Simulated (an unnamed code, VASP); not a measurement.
# One calculation of Rb, two programs

```
Rb
1.0
    -2.68596    2.68596    2.68596
     2.68596   -2.68596    2.68596
     2.68596    2.68596   -2.68596
Rb
1
Cartesian
  0.0000 0.0000 0.0000
```

Alike in both runs: task single point; functional LDA; k mesh 3 × 3 × 3; occupations fermi-dirac, width 0.1 eV; no spin polarisation.

|  | VASP | unnamed code |
| --- | --- | --- |
| version | VASP 6.6.1 | unnamed code |
| potentials or method | VASP PAW LDA potentials, release 64 (Rb_sv), cutoff 520 eV | plane waves (420 eV) with PAW, scalar-relativistic |
| valence electrons in the cell | 9 | 9 |

|  | VASP | unnamed code | unnamed code less VASP |
| --- | --- | --- | --- |
| pressure (GPa) | -0.1 | -0.1 | 0.00 |

LDA's correlation is that of Perdew and Zunger in VASP and of Perdew and Wang (1992) in the unnamed code.

The k mesh is coarse, so the values compare programs but aren't converged.

Cost of the runs:

|  | VASP | unnamed code |
| --- | --- | --- |
| wall time | not given | 0.34 s |
| run on | 1 core | 2 threads |
| processor | Intel Xeon 6975P-C | Arm Neoverse V2 |
| launch command | `mpirun -np 1 vasp_std > vasp.out` | `dft run input.yaml --threads 2 --pin off --max-ram 5120MiB --backend cpu --events-out ev --progress --plain --runs-dir out` |

Each time is that of a single run on a host shared with other jobs, which can slow it. A time includes anything else that the run computed. The unnamed code was a development build.
